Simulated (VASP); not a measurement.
# CoW3 (Pm-3m) in VASP: further runs, part 3 of 3

VASP 6.6.1.

**6. Single point, PBE, collinear spin, ferromagnetic start**

This run uses another cell than the first one, of 15.51 Å³/atom.

The input, INCAR:

```
SYSTEM = CoW3
ALGO     = Normal         ! electronic algorithm
EDIFF    = 1E-6           ! SCF threshold, eV
ENCUT    = 520            ! plane-wave cutoff, eV
GGA      = PE             ! functional
ISIF     = 2              ! what is computed and relaxed
ISMEAR   = -1             ! smearing method
ISPIN    = 2              ! spin polarisation
LASPH    = .TRUE.         ! aspherical terms in the spheres
LCHARG   = .TRUE.         ! write CHGCAR
LELF     = .TRUE.         ! ELF
LMAXMIX  = 4              ! l up to which the mixer works
LORBIT   = 11             ! projections on sites
LREAL    = .FALSE.        ! projectors in reciprocal space
LVHAR    = .TRUE.       
LWAVE    = .FALSE.        ! write WAVECAR
MAGMOM   = 3.2 0 0 0      ! initial moments
NBANDS   = 38             ! bands
NELM     = 150            ! most SCF steps
PREC     = Accurate       ! precision mode
SIGMA    = 0.1            ! smearing width, eV
```

The input, KPOINTS:

```
k-points
0
G
  6 6 6
  0 0 0
```

The input, POSCAR:

```
CoW3
1.0
    3.9587694097      0.0000000000      0.0000000000
    0.0000000000      3.9587694097      0.0000000000
    0.0000000000      0.0000000000      3.9587694097
Co W
1 3
Direct
    0.0000000000      0.0000000000      0.0000000000
    0.0000000000      0.5000000000      0.5000000000
    0.5000000000      0.0000000000      0.5000000000
    0.5000000000      0.5000000000      0.0000000000
```

Potentials or basis: VASP PAW PBE potentials, release 64 (Co, W_sv).

Run with:

```
cat potpaw_PBE.64/Co/POTCAR potpaw_PBE.64/W_sv/POTCAR > POTCAR
mpirun -np 1 vasp_std > vasp.out
```

OUTCAR:

```text
SYSTEM = CoW3
   EDIFF = 1E-6
   ENCUT = 520
   GGA = PE
   ISIF = 2
   ISMEAR = -1
   ISPIN = 2
   LASPH = .TRUE.
   LORBIT = 11
   LREAL = .FALSE.
   NELM = 150
   PREC = Accurate

 ion  position               nearest neighbor table
   1  0.000  0.000  0.000-   2 2.80   3 2.80   4 2.80   2 2.80   3 2.80   2 2.80   4 2.80   2 2.80
                             3 2.80   4 2.80   3 2.80   4 2.80
   2  0.000  0.500  0.500-   1 2.80   3 2.80   4 2.80   1 2.80   4 2.80   1 2.80   3 2.80   1 2.80
                             3 2.80   4 2.80   4 2.80   3 2.80
   3  0.500  0.000  0.500-   1 2.80   2 2.80   4 2.80   1 2.80   4 2.80   2 2.80   4 2.80   4 2.80
                             1 2.80   2 2.80   1 2.80   2 2.80
   4  0.500  0.500  0.000-   1 2.80   2 2.80   3 2.80   2 2.80   3 2.80   1 2.80   3 2.80   3 2.80
                             1 2.80   2 2.80   2 2.80   1 2.80

  LATTYP: Found a simple cubic cell.
 ALAT       =     3.9587694097

  Lattice vectors:

 A1 = (   3.9587694097,   0.0000000000,   0.0000000000)
 A2 = (   0.0000000000,   3.9587694097,   0.0000000000)
 A3 = (   0.0000000000,   0.0000000000,   3.9587694097)

Analysis of symmetry for initial positions (statically):
=====================================================================
 Subroutine PRICEL returns:
 Original cell was already a primitive cell.

 Routine SETGRP: Setting up the symmetry group for a
 simple cubic supercell.

 Subroutine GETGRP returns: Found 48 space group operations
 (whereof 48 operations were pure point group operations)
 out of a pool of 48 trial point group operations.

The static configuration has the point symmetry O_h .

Analysis of symmetry for dynamics (positions and initial velocities):
=====================================================================
 Subroutine PRICEL returns:
 Original cell was already a primitive cell.

 Routine SETGRP: Setting up the symmetry group for a
 simple cubic supercell.

 Subroutine GETGRP returns: Found 48 space group operations
 (whereof 48 operations were pure point group operations)
 out of a pool of 48 trial point group operations.

The dynamic configuration has the point symmetry O_h .

Analysis of structural, dynamic, and magnetic symmetry:
=====================================================================
 Subroutine PRICEL returns:
 Original cell was already a primitive cell.

 Routine SETGRP: Setting up the symmetry group for a
 simple cubic supercell.

 Subroutine GETGRP returns: Found 48 space group operations
 (whereof 48 operations were pure point group operations)
 out of a pool of 48 trial point group operations.

The overall configuration has the point symmetry O_h .

 Subroutine INISYM returns: Found 48 space group operations
 (whereof 48 operations are pure point group operations),
 and found     1 'primitive' translations

----------------------------------------------------------------------------------------

                                     Primitive cell

  volume of cell :      62.0413

  direct lattice vectors                    reciprocal lattice vectors
     3.958769410  0.000000000  0.000000000     0.252603750  0.000000000  0.000000000
     0.000000000  3.958769410  0.000000000     0.000000000  0.252603750  0.000000000
[... 83 lines left out ...]
   NELM   =    150;   NELMIN=  2; NELMDL= -5     # of ELM steps
   EDIFF  = 0.1E-05   stopping-criterion for ELM
   LREAL  =      F    real-space projection
   EDIFFG = 0.1E-04   stopping-criterion for IOM
   NSW    =      0    number of steps for IOM
   IBRION =     -1    ionic relax: 0-MD 1-quasi-New 2-CG
   NFREE  =      0    steps in history (QN), initial steepest desc. (CG)
   ISIF   =      2    stress and relaxation
   ISYM   =      2    0-nonsym 1-usesym 2-fastsym
   POTIM  = 0.5000    time-step for ionic-motion
   TEBEG  =    0.0;   TEEND  =   0.0 temperature during run
   PSTRESS=    0.0 pullay stress
   NELECT =      51.0000    total number of electrons
   NUPDOWN=      -1.0000    fix difference up-down
   EMIN   =  10.00;   EMAX   =-10.00  energy-range for DOS
   EFERMI =   0.00;   METHOD = LEGACY
   ISMEAR =    -1;   SIGMA  =   0.10  broadening in eV -4-tet -1-fermi 0-gaus
   EFERMI_NEDOS =   21; number of points for ismear=-14 and -15
   IALGO  =     38    algorithm
   IMIX   =      4    mixing-type and parameters
     AMIX     =   0.40;   BMIX     =  1.00
     AMIX_MAG =   1.60;   BMIX_MAG =  1.00
  volume/ion in A,a.u.               =      15.51       104.67
  Fermi-wavevector in a.u.,A,eV,Ry     =   1.533574  2.898034 31.998843  2.351849
  Thomas-Fermi vector in A             =   2.640622
   LORBIT       =     11    0 simple, 1 ext, 2 COOP (PROOUT), +10 PAW based schemes
   GGA     = PE    functional components
   LHFCALC =     F    Hartree Fock is set to
   AEXX    =    0.0000 exact exchange contribution
   IVDW    =     0    specifies the selected vdW correction
   LEPSILON=     F    determine dielectric tensor
   LRPA    =     F    only Hartree local field effects (RPA)
 spin polarized calculation
  energy-cutoff  :      520.00
  volume of cell :       62.04
 maximum number of plane-waves:      1743
 NGX is ok and might be reduce to    30

 number of electron      50.9999990 magnetization       0.4057926

 Free energy of the ion-electron system (eV)
  ---------------------------------------------------
  ext. energy  EPLUGINS =         0.00000000
  ---------------------------------------------------
  free energy    TOTEN  =       -44.82956463 eV

  energy without entropy =      -44.67185436  energy(sigma->0) =      -44.75070949

 E-fermi :   9.9179     XC(G=0): -13.2431

 val. band max:        9.9130449795   @ k =   0.3333   0.0000   0.0000
 cond. band min:       9.9387432007   @ k =   0.3333   0.0000   0.0000
 fundamental gap:      0.0256982212
 Fermi energy:         9.9178997873

 spin component 1

 k-point     1 :       0.0000    0.0000    0.0000
  band No.  band energies     occupation
      1     -63.8468      1.00000
      2     -63.7130      1.00000
      3     -63.7130      1.00000
      4     -28.4369      1.00000
      5     -28.4369      1.00000
      6     -28.4369      1.00000
[... 789 lines left out ...]
     36      15.3013      0.00000
     37      19.3297      0.00000
 Fermi energy:         9.9178997873

 spin component 2

 k-point     1 :       0.0000    0.0000    0.0000
  band No.  band energies     occupation
      1     -63.8425      1.00000
      2     -63.7087      1.00000
      3     -63.7087      1.00000
      4     -28.4309      1.00000
      5     -28.4309      1.00000
      6     -28.4309      1.00000
[... 789 lines left out ...]
     36      15.3185      0.00000
     37      19.4013      0.00000
 [bands above 37 left out]

------------------------ aborting loop because EDIFF is reached ----------------------------------------

  FORCE on cell =-STRESS in cart. coord.  units (eV):
  Direction    XX          YY          ZZ          XY          YZ          ZX
  --------------------------------------------------------------------------------------
  -------------------------------------------------------------------------------------
  Total       -4.1926821     -4.1926821     -4.1926821      0.0000000     -0.0000000      0.0000000
  in kB     -108.2734306   -108.2734306   -108.2734306      0.0000000     -0.0000000      0.0000000
  external PRESSURE =    -108.2734306 kB  Pullay stress =       0.0000000 kB

 VOLUME and BASIS-vectors are now :
 -----------------------------------------------------------------------------
  energy-cutoff  :      520.00
  volume of cell :       62.04
      direct lattice vectors                 reciprocal lattice vectors
     3.958769410  0.000000000  0.000000000     0.252603750  0.000000000  0.000000000
     0.000000000  3.958769410  0.000000000     0.000000000  0.252603750  0.000000000
     0.000000000  0.000000000  3.958769410     0.000000000  0.000000000  0.252603750

 POSITION                                       TOTAL-FORCE (eV/Angst)
 -----------------------------------------------------------------------------------
      0.00000      0.00000      0.00000         0.000000      0.000000      0.000000
      0.00000      1.97938      1.97938         0.000000      0.000000      0.000000
      1.97938      0.00000      1.97938         0.000000      0.000000      0.000000
      1.97938      1.97938      0.00000         0.000000      0.000000      0.000000
 -----------------------------------------------------------------------------------
    total drift:                                0.000000      0.000000     -0.000000

  FREE ENERGIE OF THE ION-ELECTRON SYSTEM (eV)
  ---------------------------------------------------
  free  energy   TOTEN  =       -44.8295646262 eV

  energy  without entropy=      -44.6718543567  energy(sigma->0) =      -44.75070949

 total charge

# of ion       s       p       d       tot
------------------------------------------
    1        0.445   0.511   7.254   8.210
    2        2.406   6.284   3.300  11.990
    3        2.406   6.284   3.300  11.990
    4        2.406   6.284   3.300  11.990
--------------------------------------------------
tot          7.662  19.364  17.152  44.178

 magnetization (x)

# of ion       s       p       d       tot
------------------------------------------
    1        0.002   0.005   0.375   0.383
    2       -0.000  -0.002   0.010   0.008
    3       -0.000  -0.002   0.010   0.008
    4       -0.000  -0.002   0.010   0.008
--------------------------------------------------
tot          0.002   0.000   0.406   0.408
```

It took 2.5 min on 1 thread of Intel Xeon Platinum 8488C (Sapphire Rapids), shared host; peak memory 0.23 GiB.

Results:

```
Free energy                                           : -44.8296 eV
Pressure                                              : -10.8 GPa
Net moment                                            : 0.41 μB per cell
Site moments                                          : Co +0.38; W +0.01 μB
Valence electrons inside the program's atomic spheres : Co 8.21; W 11.99
```

Caveat: the cell stands under tension; spin-orbit coupling is left out, which moves the levels of the heavy elements.

**7. Single point, PBE, collinear spin, ferromagnetic start**

This run uses another cell than the first one, of 16.11 Å³/atom.

The input, INCAR:

```
SYSTEM = CoW3
ALGO = Normal
EDIFF = 1E-6
ENCUT = 520
GGA = PE
ISIF = 2
ISMEAR = -1
ISPIN = 2
LASPH = .TRUE.
LCHARG = .FALSE.
LMAXMIX = 4
LORBIT = 11
LREAL = .FALSE.
LWAVE = .FALSE.
MAGMOM = 3.2 0 0 0
NBANDS = 38
NELM = 150
PREC = Accurate
SIGMA = 0.1
```

KPOINTS is that of step 6.

The input, POSCAR:

```
CoW3
1.0
    4.0088857351      0.0000000000      0.0000000000
    0.0000000000      4.0088857351      0.0000000000
    0.0000000000      0.0000000000      4.0088857351
Co W
1 3
Direct
    0.0000000000      0.0000000000      0.0000000000
    0.0000000000      0.5000000000      0.5000000000
    0.5000000000      0.0000000000      0.5000000000
    0.5000000000      0.5000000000      0.0000000000
```

Run with:

```
cat potpaw_PBE.64/Co/POTCAR potpaw_PBE.64/W_sv/POTCAR > POTCAR
mpirun -np 1 vasp_std > vasp.out
```

Run time: 2.1 min. Hardware: 1 thread of Intel Xeon Platinum 8488C (Sapphire Rapids), shared host; peak memory 0.22 GiB.

The run converged. Its results:

```
Free energy                                           : -44.6096 eV
Pressure                                              : -18.5 GPa
Net moment                                            : 0.69 μB per cell
Site moments                                          : Co +0.67; W +0.01 μB
Valence electrons inside the program's atomic spheres : Co 8.13; W 11.92
```

Levels at points of the mesh, in eV from the Fermi level:
Spin up:
| k point | band 21 | band 22 | band 23 | band 24 | band 25 | band 26 | band 27 | band 28 | band 29 | band 30 |
| --- | --- | --- | --- | --- | --- | --- | --- | --- | --- | --- |
| (0.00, 0.00, 0.00) | -1.12 | -1.12 | -0.03 | -0.03 | 2.49 | 2.49 | 2.49 | 2.70 | 2.70 | 2.70 |
| (0.50, 0.00, 0.00) | -1.93 | -1.93 | -1.31 | 0.06 | 0.08 | 0.08 | 0.58 | 0.62 | 1.65 | 1.68 |
| (0.50, 0.50, 0.00) | -1.93 | -1.88 | -1.76 | -1.76 | -1.28 | 0.39 | 0.39 | 0.96 | 0.96 | 0.99 |
| (0.50, 0.50, 0.50) | -1.28 | -0.71 | -0.71 | -0.71 | 0.34 | 0.34 | 0.34 | 0.81 | 2.12 | 2.12 |
Spin down:
| k point | band 22 | band 23 | band 24 | band 25 | band 26 | band 27 | band 28 | band 29 |
| --- | --- | --- | --- | --- | --- | --- | --- | --- |
| (0.00, 0.00, 0.00) | -0.80 | 0.64 | 0.64 | 2.63 | 2.63 | 2.63 | 2.71 | 2.71 |
| (0.50, 0.00, 0.00) | -1.63 | -0.59 | 0.08 | 0.30 | 0.30 | 0.68 | 1.10 | 1.67 |
| (0.50, 0.50, 0.00) | -1.66 | -1.64 | -1.29 | -0.46 | 0.61 | 0.61 | 0.98 | 0.98 |
| (0.50, 0.50, 0.50) | -0.67 | -0.67 | -0.67 | 0.35 | 0.35 | 0.35 | 0.82 | 2.29 |

Caveat: the cell stands under tension; spin-orbit coupling is left out, which moves the levels of the heavy elements.

**8. Overview**

| cell | gap on the mesh (eV) | pressure (GPa) | moment (μB) |
| --- | --- | --- | --- |
| a = 3.907 Å, 4 atoms | none | -1.1 | 0.13 |
| a = 3.959 Å, 4 atoms | none | -10.8 | 0.41 |
| a = 4.009 Å, 4 atoms | none | -18.5 | 0.69 |

Alike in all rows: task single point; level PBE; potentials or basis VASP PAW PBE potentials, release 64 (Co, W_sv); spin collinear, ferromagnetic start; k mesh 6 × 6 × 6; cutoff (eV) 520; smearing fermi-dirac 0.1 eV.

Caveats: spin-orbit coupling is left out, which moves the levels of the heavy elements; the cell stands under tension (at least some runs).

Total energies depend on the potentials used, so only differences within one code and one set of settings carry meaning.

The gap in the log of VASP goes by the Fermi energy; the results here count the filled bands.